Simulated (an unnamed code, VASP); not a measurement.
**One calculation of Ga3Mo, two programs**

Contents of POSCAR:

```
Ga3Mo
1.0
    3.9952670000      0.0000000000      0.0000000000
    0.0000000000      3.9952670000      0.0000000000
    0.0000000000      0.0000000000      3.9952670000
Mo Ga
1 3
Direct
    0.0000000000      0.0000000000      0.0000000000
    0.0000000000      0.5000000000      0.5000000000
    0.5000000000      0.0000000000      0.5000000000
    0.5000000000      0.5000000000      0.0000000000
```

File INCAR.step1:

```
SYSTEM = Ga3Mo
PREC = Accurate
ENCUT = 550
ISMEAR = -1
SIGMA = 0.1
LREAL = .False.
LASPH = .True.
NELM = 120
NBANDS = 34
GGA = PE
ALGO = Normal
EDIFF = 1E-5
LWAVE = .True.
LCHARG = .False.
GGA_COMPAT = .False.
```

INCAR.step2

```
SYSTEM = Ga3Mo
PREC = Accurate
ENCUT = 550
EDIFF = 1E-6
ISMEAR = -1
SIGMA = 0.1
LREAL = .False.
LASPH = .True.
NELM = 120
ALGO = Normal
ISIF = 2
LWAVE = .False.
LCHARG = .True.
METAGGA = R2SCAN
LMIXTAU = .True.
LELF = .True.
LVHAR = .True.
NBANDS = 34
ISTART = 1
GGA_COMPAT = .False.
```

The input KPOINTS:

```
regular mesh
0
Gamma
  5 5 5
  0 0 0
```

Input for the unnamed code:

```yaml
crystal:
  lattice:
    - [3.995267, 0.0, 0.0]
    - [0.0, 3.995267, 0.0]
    - [0.0, 0.0, 3.995267]
  atoms:
    - { symbol: Mo, position: [0.0, 0.0, 0.0] }
    - { symbol: Ga, position: [0.0, 0.5, 0.5] }
    - { symbol: Ga, position: [0.5, 0.0, 0.5] }
    - { symbol: Ga, position: [0.5, 0.5, 0.0] }
  symmetry: { tolerance: 0.0003 }
kpoints:
  mp_grid: { grid: [5, 5, 5], shift: [0, 0, 0] }
magnetization:
  spin_polarized: false
scf:
  occupations: { method: fermi_dirac }
  initial_density: { chi_scale: 0.1 }
hamiltonian:
  pseudopotentials: { kind: paw }
  xc: r2scan
basis:
  ecutwfc: 500
output:
  forces: true
  stress: true
  eigenvalues: true
```

Alike in both runs: task single point; functional r2SCAN; k mesh 5 × 5 × 5; no spin polarisation.

|  | VASP | unnamed code |
| --- | --- | --- |
| version | VASP 6.6.1 | unnamed code |
| potentials or method | VASP PAW PBE potentials, release 64 (Mo_sv, Ga_d) | PAW plane waves |
| plane-wave cutoff (eV) | 550 | 500 |
| occupations | fermi-dirac, width 0.1 eV | fermi-dirac |
| valence electrons in the cell | 53 | 53 |

VASP gave:

* gap on the k mesh at the Fermi level (eV): none
* pressure (GPa): -6.1

Question: Which values does the unnamed code return?

Answer: gap on the k mesh at the Fermi level (eV): none; pressure (GPa): -6.2.

VASP's potentials were made for PBE, not for r2SCAN. A gap of «none» marks a metal or a gap that the smearing closes.

How long it took:

|  | unnamed code | VASP |
| --- | --- | --- |
| wall time | 3.1 s | not given |
| run on | 1 thread | 1 core |
| processor | Intel Xeon Platinum 8375C (Ice Lake) | Intel Xeon 8481C |
| launch command | `dft run input.yaml --threads 1 --pin off --max-ram 2560MiB --backend cpu --events-out ev --progress --plain --runs-dir out` | `mpirun -np 1 vasp_std > vasp.out` |

Each run was timed once on a shared host, so it is rough. A run may also have computed things that aren't shown. The unnamed code was a development build. These times show the scale of the cost.
